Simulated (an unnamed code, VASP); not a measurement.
Two plane-wave programs on ZnSe

```
Zn Se
1.0
     4.05363    0.00000    0.00000
     0.00000    5.73270    0.00000
     0.00000    0.00000   18.02680
Zn Se
2 2
Direct
  0.00000 0.87500 0.44378
  0.50000 0.37500 0.55622
  0.50000 0.62500 0.44378
  0.00000 0.12500 0.55622
```

Alike in both runs: task relaxation of the atoms; functional PBE; k mesh 6 × 5 × 1; occupations fermi-dirac, width 0.02 eV; no spin polarisation.

|  | VASP | unnamed code |
| --- | --- | --- |
| version | VASP 6.6.1 | unnamed code |
| potentials or method | VASP PAW PBE potentials, release 64 (Zn, Se) | PAW with the unnamed code's default frozen-core files, scalar-relativistic |
| plane-wave cutoff (eV) | 450 | 420 |
| valence electrons in the cell | 36 | 56 |

The unnamed code gave:

| Property | Result |
| --- | --- |
| gap on the k mesh at the Fermi level, each at its own relaxed structure (eV) | 2.40 |

Which values does VASP return?

gap on the k mesh at the Fermi level, each at its own relaxed structure (eV): 2.39.

VASP's potentials hold 36 valence electrons a cell and the unnamed code's 56, so a difference there can come from the potentials and not from the codes. The unnamed code's warnings: stress scf threshold loose.

Run times:

- unnamed code: 93 s of wall time on 1 thread of an Intel Xeon Platinum 8259CL (Skylake/Cascade Lake), started by `dft run input.yaml --threads 1 --pin off --max-ram 3584MiB --backend cpu --events-out ev --progress --plain --runs-dir out`.

Each run was timed once on a host shared with other jobs, which can slow it. The unnamed code's time covers its whole relaxation, of 7 steps. The unnamed code was a development build.
